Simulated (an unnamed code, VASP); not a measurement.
**One calculation of HfN, two programs**

Contents of INCAR:

```
PREC = Accurate
ENCUT = 520
EDIFF = 1E-7
ISMEAR = 0
SIGMA = 0.05
LREAL = F
LASPH = T
NELM = 80
ALGO = Normal
ISIF = 2
LWAVE = F
LCHARG = T
GGA = PE
LELF = T
LVHAR = T
NBANDS = 23
```

KPOINTS

```
regular mesh
0
Gamma
  10 10 8
```

The input POSCAR:

```
HfN
1.0
    3.8567057347      0.0000000000      0.0000000000
    0.0000000000      3.8567057347     -0.0192835287
    0.0000000000     -0.0240923594      4.8184718836
Hf N
2 2
Direct
    0.5000000000      0.0000000000      0.1768716561
    0.0000000000      0.5000000000      0.8231283439
    0.0000000000      0.0000000000      0.0000000000
    0.5000000000      0.5000000000      0.0000000000
```

Input for the unnamed code:

```yaml
crystal:
  lattice:
    - [3.8567057347, 0.0, 0.0]
    - [0.0, 3.8567057347, -0.0192835287]
    - [0.0, -0.0240923594, 4.8184718836]
  atoms:
    - { symbol: Hf, position: [0.5, 0.0, 0.1768716561] }
    - { symbol: Hf, position: [0.0, 0.5, 0.8231283439] }
    - { symbol: "N", position: [0.0, 0.0, 0.0] }
    - { symbol: "N", position: [0.5, 0.5, 0.0] }
basis:
  ecutwfc: 420
  ecutrho_ratio: 4
kpoints:
  mp_grid: { grid: [10, 10, 8] }
hamiltonian:
  xc: pbe
scf:
  occupations: { method: gaussian, width: 0.05 }
output:
  forces: true
  stress: true
  eigenvalues: true
```

Change from the starting cell: strain e4 = -0.01, atoms carried along.

Alike in both runs: task single point; functional PBE; k mesh 10 × 10 × 8; occupations gaussian, width 0.05 eV; no spin polarisation.

|  | VASP | unnamed code |
| --- | --- | --- |
| version | VASP 6.6.1 | unnamed code |
| potentials or method | VASP PAW PBE potentials, release 64 (Hf_pv, N) | scalar-relativistic, plane waves, PAW |
| plane-wave cutoff (eV) | 520 | 420 |
| valence electrons in the cell | 30 | 62 |

|  | VASP | unnamed code | unnamed code less VASP |
| --- | --- | --- | --- |
| gap on the k mesh at the Fermi level (eV) | none | none | - |
| pressure (GPa) | -1.3 | 0.0 | +1.31 |
| traceless stress, the component that is largest in VASP (GPa) | 0.55 | 0.00 | -0.545 |
| rms of the force components (eV/Å) | 0.091 | 0.055 | -0.0366 |

Atom by atom the forces differ by 0.074 eV/Å (rms over components). A gap of «none» marks a metal or a gap that the smearing closes. VASP's potentials hold 30 valence electrons a cell and the unnamed code's 62, so a difference there can come from the potentials and not from the codes.

Spin-orbit coupling is off throughout.

How long it took:

- unnamed code: 19 s of wall time on 2 threads of an Arm Neoverse V2, started by `dft run input.yaml --threads 2 --pin off --max-ram 2662MiB --backend cpu --events-out ev --progress --plain --runs-dir out`.

Each time is that of a single run on a host shared with other jobs, which can slow it. A time includes anything else that the run computed. The unnamed code was a development build. These times show the scale of the cost.
